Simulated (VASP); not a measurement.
B3O, 8 atoms in the cell. It takes space group P6_3/mcm (No. 193, hexagonal). The conventional cell has a = 3.066 Å, b = 3.066 Å, c = 7.181 Å, α = 90.00°, β = 90.00°, γ = 120.00°. B (site symmetry m2m) has 6 B at 1.77 to 1.78 Å and 2 O at 2.07 Å within 2.3 Å. Within 2.8 Å of O (site symmetry -3m) lie 12 B at 2.07 to 2.72 Å. 

- Program: VASP 6.6.1
- Task: single point
- Functional: PBE
- Potentials or basis: VASP PAW PBE potentials, release 64 (B, O)
- Cutoff: 600 eV
- k mesh: 12 × 12 × 6
- Occupations: gaussian, width 0.1 eV
- Spin: no spin polarisation
- Dipole correction: no
- Further INCAR settings: ALGO = Normal; EDIFF = 1e-06; NBANDS = 25

Potentials or basis: VASP PAW PBE potentials, release 64 (B, O).

Run with:

```sh
$ cat potpaw_PBE.64/B/POTCAR potpaw_PBE.64/O/POTCAR > POTCAR
$ mpirun -np 1 vasp_std > vasp.out
```

Hardware: 1 thread of Intel(R) Xeon(R) Processor (Emerald Rapids) (shared host).

How long does it take, and how much memory?

It took 91 s on 1 thread of Intel(R) Xeon(R) Processor (Emerald Rapids), on a shared host, peak memory 0.24 GiB. Counts: scf iterations 14, k points 76.
